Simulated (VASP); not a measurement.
# Li3SeBr (Pm-3m) in VASP: elastic constants with PBEsol

Aim: the elastic constants of Li3SeBr with PBEsol.

Program: VASP 6.6.1. These are calculated values, not measurements. Logs are shortened: lines on timing, memory, paths and dates and some standing lists are left out, and cuts for length are marked.

## (1) The cell of the first run

It takes space group Pm-3m (No. 221, cubic). The conventional cell has a = 4.767 Å, b = 4.767 Å, c = 4.767 Å, α = 90.00°, β = 90.00°, γ = 90.00°. Br (site symmetry m-3m) has 12 Li at 3.37 Å and 8 Se at 4.13 Å within 4.4 Å. Within 3.1 Å of Se (site symmetry m-3m) lie 6 Li at 2.38 Å. Within 3.1 Å of Li (site symmetry 4/mmm) lie 2 Se at 2.38 Å.

## (2) Elastic constants, PBEsol

Input file INCAR:

```
PREC     = Accurate       # precision mode
ENCUT    = 600            # plane-wave cutoff, eV
EDIFF    = 1E-8           # SCF threshold, eV
ISMEAR   = 0              # smearing method
SIGMA    = 0.01           # smearing width, eV
LREAL    = F              # projectors in reciprocal space
LASPH    = T              # aspherical terms in the spheres
NELM     = 100            # most SCF steps
ALGO     = Normal         # electronic algorithm
ISIF     = 3              # what is computed and relaxed
LWAVE    = F              # write WAVECAR
LCHARG   = F              # write CHGCAR
GGA      = PS             # functional
IBRION   = 6              # ionic algorithm
NFREE    = 2            
POTIM    = 0.015          # step
NSW      = 1              # ionic steps
```

Input file KPOINTS:

```
Automatic mesh
0
Gamma
  6 6 6
```

Input file POSCAR:

```
Li3SeBr
1.0
    4.7672000000      0.0000000000      0.0000000000
    0.0000000000      4.7672000000      0.0000000000
    0.0000000000      0.0000000000      4.7672000000
Br Se Li
1 1 3
Direct
    0.0000000000      0.0000000000      0.0000000000
    0.5000000000      0.5000000000      0.5000000000
    0.5000000000      0.5000000000      0.0000000000
    0.5000000000      0.0000000000      0.5000000000
    0.0000000000      0.5000000000      0.5000000000
```

Potentials or basis: VASP PAW PBE potentials, release 64 (Br, Se, Li_sv).

Launch:

```
> cat potpaw_PBE.64/Br/POTCAR potpaw_PBE.64/Se/POTCAR potpaw_PBE.64/Li_sv/POTCAR > POTCAR
> mpirun -np 1 vasp_std > vasp.out
```

OUTCAR:

```text
PREC = Accurate
   ENCUT = 600
   EDIFF = 1E-8
   ISMEAR = 0
   LREAL = F
   LASPH = T
   NELM = 100
   ISIF = 3
   GGA = PS
   IBRION = 6
   NFREE = 2
   POTIM = 0.015
   NSW = 1

 ion  position               nearest neighbor table
   1  0.000  0.000  0.000-
   2  0.500  0.500  0.500-   3 2.38   4 2.38   5 2.38   3 2.38   4 2.38   5 2.38
   3  0.500  0.500  0.000-   2 2.38   2 2.38
   4  0.500  0.000  0.500-   2 2.38   2 2.38
   5  0.000  0.500  0.500-   2 2.38   2 2.38

  LATTYP: Found a simple cubic cell.
 ALAT       =     4.7672000000

  Lattice vectors:

 A1 = (   4.7672000000,   0.0000000000,   0.0000000000)
 A2 = (   0.0000000000,   4.7672000000,   0.0000000000)
 A3 = (   0.0000000000,   0.0000000000,   4.7672000000)

Analysis of symmetry for initial positions (statically):
=====================================================================
 Subroutine PRICEL returns:
 Original cell was already a primitive cell.

 Routine SETGRP: Setting up the symmetry group for a
 simple cubic supercell.

 Subroutine GETGRP returns: Found 48 space group operations
 (whereof 48 operations were pure point group operations)
 out of a pool of 48 trial point group operations.

The static configuration has the point symmetry O_h .

Analysis of symmetry for dynamics (positions and initial velocities):
=====================================================================
 Subroutine PRICEL returns:
 Original cell was already a primitive cell.

 Routine SETGRP: Setting up the symmetry group for a
 simple cubic supercell.

 Subroutine GETGRP returns: Found 48 space group operations
 (whereof 48 operations were pure point group operations)
 out of a pool of 48 trial point group operations.

The dynamic configuration has the point symmetry O_h .

 Subroutine INISYM returns: Found 48 space group operations
 (whereof 48 operations are pure point group operations),
 and found     1 'primitive' translations

----------------------------------------------------------------------------------------

                                     Primitive cell

  volume of cell :     108.3403

  direct lattice vectors                    reciprocal lattice vectors
     4.767200000  0.000000000  0.000000000     0.209766739  0.000000000  0.000000000
     0.000000000  4.767200000  0.000000000     0.000000000  0.209766739  0.000000000
     0.000000000  0.000000000  4.767200000     0.000000000  0.000000000  0.209766739

  length of vectors
     4.767200000  4.767200000  4.767200000     0.209766739  0.209766739  0.209766739

  position of ions in fractional coordinates (direct lattice)
     0.000000000  0.000000000  0.000000000
     0.500000000  0.500000000  0.500000000
     0.500000000  0.500000000  0.000000000
     0.500000000  0.000000000  0.500000000
     0.000000000  0.500000000  0.500000000

  ion indices of the primitive-cell ions
   primitive index   ion index
                 1           1
                 2           2
                 3           3
                 4           4
                 5           5

----------------------------------------------------------------------------------------

 KPOINTS: Automatic mesh

Automatic generation of k-mesh.
 Grid dimensions read from file:
 generate k-points for:    6    6    6

 Generating k-lattice:

  Cartesian coordinates                     Fractional coordinates (reciprocal lattice)
     0.034961123  0.000000000  0.000000000     0.166666667  0.000000000  0.000000000
     0.000000000  0.034961123  0.000000000     0.000000000  0.166666667  0.000000000
     0.000000000  0.000000000  0.034961123     0.000000000  0.000000000  0.166666667

  Length of vectors
     0.034961123  0.034961123  0.034961123

  Shift w.r.t. Gamma in fractional coordinates (k-lattice)
[... 649 lines left out ...]
     15       6.5728      0.00000

 [... further k-points ...]

[... ionic steps 4 to 18 ...]

--------------------------------------- Ionic step       19  -------------------------------------------

 number of electron      21.9999970 magnetization

------------------------ aborting loop because EDIFF is reached ----------------------------------------
[... 73 lines left out ...]
--------------------------------------- Ionic step       21  -------------------------------------------

 number of electron      21.9999970 magnetization

 Free energy of the ion-electron system (eV)
  ---------------------------------------------------
  ext. energy  EPLUGINS =         0.00000000
  ---------------------------------------------------
  free energy    TOTEN  =       -17.60860018 eV

  energy without entropy =      -17.60860018  energy(sigma->0) =      -17.60860018

 E-fermi :   0.1378     XC(G=0):  -7.9167

 val. band max:       -0.0361401016   @ k =   0.0000   0.5000   0.5000
 cond. band min:       3.2666468916   @ k =   0.0000   0.0000   0.0000
 fundamental gap:      3.3027869932
 Fermi energy:         0.1378287229

 k-point     1 :       0.0000    0.0000    0.0000
  band No.  band energies     occupation
      1     -44.0567      2.00000
      2     -44.0493      2.00000
      3     -44.0492      2.00000
      4     -13.1236      2.00000
      5     -10.7258      2.00000
      6      -1.9424      2.00000
      7      -1.9424      2.00000
      8      -1.9423      2.00000
      9      -0.3548      2.00000
     10      -0.3548      2.00000
     11      -0.3548      2.00000
     12       3.2666      0.00000
     13       5.3980      0.00000
     14       5.3980      0.00000
[... 401 lines left out ...]
      2     -44.0496      2.00000
      3     -44.0493      2.00000
      4     -13.1012      2.00000
      5     -10.7618      2.00000
      6      -2.0915      2.00000
      7      -1.7464      2.00000
      8      -1.5704      2.00000
      9      -1.0695      2.00000
     10      -0.5383      2.00000
     11      -0.2901      2.00000
     12       4.0830      0.00000
     13       5.5923      0.00000
     14       5.9521      0.00000
     15       7.2187      0.00000

 [... further k-points ...]

------------------------ aborting loop because EDIFF is reached ----------------------------------------

  FORCE on cell =-STRESS in cart. coord.  units (eV):
  Direction    XX          YY          ZZ          XY          YZ          ZX
  --------------------------------------------------------------------------------------
  -------------------------------------------------------------------------------------
  Total        0.2149825      0.2149825      0.2207785      0.0000000      0.0000000     -0.0000000
  in kB        3.1792412      3.1792412      3.2649555      0.0000000      0.0000000     -0.0000000
  external PRESSURE =       3.2078126 kB  Pullay stress =       0.0000000 kB
[... 20 lines left out ...]
  FREE ENERGIE OF THE ION-ELECTRON SYSTEM (eV)
  ---------------------------------------------------
  free  energy   TOTEN  =       -17.6086001835 eV

  energy  without entropy=      -17.6086001835  energy(sigma->0) =      -17.60860018

 INTERNAL STRAIN TENSORS FROM STRAINED CELLS
 ============================================

 INTERNAL STRAIN TENSOR FOR ION    1 for displacements in x,y,z  (eV/Angst):
          X           Y           Z          XY          YZ          ZX
  --------------------------------------------------------------------------------
  x     0.00000     0.00000     0.00000     0.00000     0.00000    -0.00000
  y     0.00000     0.00000     0.00000     0.00000     0.00000     0.00000
  z     0.00000     0.00000     0.00000     0.00000     0.00000     0.00000

 INTERNAL STRAIN TENSORS FROM DISPLACED ATOMS
 ============================================

 INTERNAL STRAIN TENSOR FOR ION    1 for displacements in x,y,z  (eV/Angst):
          X           Y           Z          XY          YZ          ZX
  --------------------------------------------------------------------------------
  x     0.00000     0.00000     0.00000     0.00000     0.00000     0.00000
  y     0.00000     0.00000     0.00000     0.00000     0.00000     0.00000
  z     0.00000     0.00000     0.00000     0.00000     0.00000     0.00000

 INTERNAL STRAIN TENSOR FOR ION    5 for displacements in x,y,z  (eV/Angst):
          X           Y           Z          XY          YZ          ZX
  --------------------------------------------------------------------------------
  x     0.00000     0.00000     0.00000     0.00000     0.00000     0.00000
  y     0.00000     0.00000     0.00000     0.00000     0.00000     0.00000
  z     0.00000     0.00000     0.00000     0.00000     0.00000     0.00000

 Eigenvectors and eigenvalues of the dynamical matrix
 ----------------------------------------------------

   1 f  =   16.068085 THz   100.958757 2PiTHz  535.973630 cm-1    66.452231 meV
             X         Y         Z           dx          dy          dz
      0.000000  0.000000  0.000000     0.000614    0.000004    0.003695
      2.383600  2.383600  2.383600     0.043263    0.000285    0.260509
      2.383600  2.383600  0.000000     0.005379    0.000035   -0.950359
      2.383600  0.000000  2.383600     0.005379   -0.001041    0.032390
      0.000000  2.383600  2.383600    -0.157826    0.000035    0.032390
[... 105 lines left out ...]
  15 f/i=    4.267319 THz    26.812355 2PiTHz  142.342435 cm-1    17.648205 meV
             X         Y         Z           dx          dy          dz
      0.000000  0.000000  0.000000     0.387513    0.002443    0.005998
      2.383600  2.383600  2.383600     0.006073    0.000038    0.000094
      2.383600  2.383600  0.000000    -0.651083   -0.004104   -0.000638
      2.383600  0.000000  2.383600    -0.651083   -0.000260   -0.010078
      0.000000  2.383600  2.383600    -0.041209   -0.004104   -0.010078

--------------------------------------------------------------------------------------------------------

 ELASTIC MODULI CONTR FROM IONIC RELAXATION (kBar)
 Direction    XX          YY          ZZ          XY          YZ          ZX
 --------------------------------------------------------------------------------
 XX           0.0000      0.0000      0.0000      0.0000      0.0000      0.0000
 YY           0.0000      0.0000      0.0000      0.0000      0.0000      0.0000
 ZZ           0.0000      0.0000      0.0000      0.0000      0.0000      0.0000
 XY           0.0000      0.0000      0.0000      0.0000      0.0000      0.0000
 YZ           0.0000      0.0000      0.0000      0.0000      0.0000      0.0000
 ZX           0.0000      0.0000      0.0000      0.0000      0.0000      0.0000
 --------------------------------------------------------------------------------

 TOTAL ELASTIC MODULI (kBar)
 Direction    XX          YY          ZZ          XY          YZ          ZX
 --------------------------------------------------------------------------------
 XX         595.7896     91.8241     91.8241     -0.0000      0.0000     -0.0000
 YY          91.8241    595.7896     91.8241      0.0000     -0.0000     -0.0000
 ZZ          91.8241     91.8241    595.7896      0.0000      0.0000      0.0000
 XY          -0.0000      0.0000      0.0000     97.2842      0.0000      0.0000
 YZ           0.0000     -0.0000      0.0000      0.0000     97.2842      0.0000
 ZX          -0.0000     -0.0000      0.0000      0.0000      0.0000     97.2842
 --------------------------------------------------------------------------------
```

Run time: 21 min. Hardware: 1 thread of Intel Xeon Platinum 8488C (Sapphire Rapids), shared host; peak memory 0.46 GiB.

What came out:

```yaml
Elastic_constants_C11_C12_C44: 60, 10, 10 GPa
Voigt_bulk_modulus: 26 GPa
Highest_phonon_frequency_at_Γ_LO-TO_splitting_left_out: 536 cm⁻¹
Most_unstable_mode: 142i cm⁻¹
```

Phonon frequencies in cm⁻¹ (negative: imaginary):
```tsv
q point	frequencies
(0.000, 0.000, 0.000)	-142 -142 -142 -142 -142 -142 0 0 0 92 92 92 536 536 536
```

Elastic tensor in Voigt notation (GPa, in the Cartesian axes of the cell as first typed):
```
60 10 10  0  0  0
10 60 10  0  0  0
10 10 60  0  0  0
 0  0  0 10  0  0
 0  0  0  0 10  0
 0  0  0  0  0 10
```

Clamped-ion elastic tensor (GPa):
```
60 10 10  0  0  0
10 60 10  0  0  0
10 10 60  0  0  0
 0  0  0 10  0  0
 0  0  0  0 10  0
 0  0  0  0  0 10
```

Note on the elastic constants: the cell is under a pressure of 0.32 GPa, the mean of the first three numbers on OUTCAR's first "in kB" line. That line isn't among those quoted here. By the convention of its IBRION = 6 tables, VASP leaves the pressure out of the nine constants of the upper-left block (C11, C12, …, C33). The slopes of stress against strain, which give the moduli and decide stability, include it. So 0.32 GPa was added to those nine, and the others, such as C44, are unchanged. The table in the OUTCAR excerpt is as VASP printed it.

Caveat: the cutoff is under 1.25 times the usual one of these potentials, so pressure, stress and relaxed cells hold a basis-set (Pulay) error; some modes are imaginary; the PAW data sets were made with another functional, which shifts forces and pressure a little.
